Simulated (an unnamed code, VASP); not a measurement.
**One calculation of Ti3Al, two programs**

Contents of INCAR:

```
ALGO = Fast
EDIFF = 1E-6
ENCUT = 520
GGA = PE
ISIF = 2
ISMEAR = 0
LASPH = True
LCHARG = False
LREAL = False
LWAVE = False
NBANDS = 28
NELM = 80
PREC = Accurate
SIGMA = 0.15
```

The input KPOINTS:

```
k-points
0
Gamma
  15 15 6
```

The input POSCAR:

```
Ti3Al
1.0
    2.9562683061      0.0000000000      0.0000000000
   -1.4781341530      2.5602034534      0.0000000000
    0.0000000000      0.0000000000      9.0665792679
Ti Al
3 1
Direct
    0.6666666667      0.3333333333      0.0000000000
    0.3333333333      0.6666666667      0.7504575700
    0.3333333333      0.6666666667      0.2495424300
    0.6666666667      0.3333333333      0.5000000000
```

Input for the unnamed code:

```yaml
crystal:
  lattice:
    - [2.9562683061, 0.0, 0.0]
    - [-1.478134153, 2.5602034534, 0.0]
    - [0.0, 0.0, 9.0665792679]
  atoms:
    - { symbol: Ti, position: [0.6666666667, 0.3333333333, 0.0] }
    - { symbol: Ti, position: [0.3333333333, 0.6666666667, 0.75045757] }
    - { symbol: Ti, position: [0.3333333333, 0.6666666667, 0.24954243] }
    - { symbol: Al, position: [0.6666666667, 0.3333333333, 0.5] }
basis:
  ecutwfc: 520.0
kpoints:
  mp_grid: { grid: [15, 15, 6] }
hamiltonian:
  xc: pbe
  pseudopotentials: { kind: paw, paw: { folder: soft_1 } }
scf:
  occupations: { method: gaussian, width: 0.15 }
output:
  forces: true
  stress: true
  eigenvalues: true
```

Alike in both runs: task single point; functional PBE; k mesh 15 × 15 × 6; occupations gaussian, width 0.15 eV; no spin polarisation.

|  | VASP | unnamed code |
| --- | --- | --- |
| version | VASP 6.6.1 | unnamed code |
| potentials or method | VASP PAW PBE potentials, release 64 (Ti_sv, Al) | scalar-relativistic, plane waves, PAW |
| plane-wave cutoff (eV) | 520 | 520 |
| valence electrons in the cell | 39 | 39 |

```csv
,VASP,unnamed code,unnamed code less VASP
gap on the k mesh at the Fermi level (eV),none,none,-
pressure (GPa),0.1,0.2,+0.16
"traceless stress, the component that is largest in VASP (GPa)",2.87,2.86,-0.013
rms of the force components (eV/Å),0.020,0.016,-0.0035
```

Atom by atom the forces differ by 0.003 eV/Å (rms over components). A gap of «none» marks a metal or a gap that the smearing closes.

Cost of the runs:

|  | unnamed code | VASP |
| --- | --- | --- |
| wall time | 17 s | not given |
| run on | 2 threads | 1 core |
| processor | Arm Neoverse N1 | Intel Xeon 8259CL |
| launch command | `dft run input.yaml --threads 2 --pin off --max-ram 4096MiB --backend cpu --events-out ev --progress --plain --runs-dir out` | `mpirun -np 1 vasp_std > vasp.out` |

Each time is that of a single run on a host shared with other jobs, which can slow it. A run may also have computed things that aren't shown. The unnamed code was a development build.
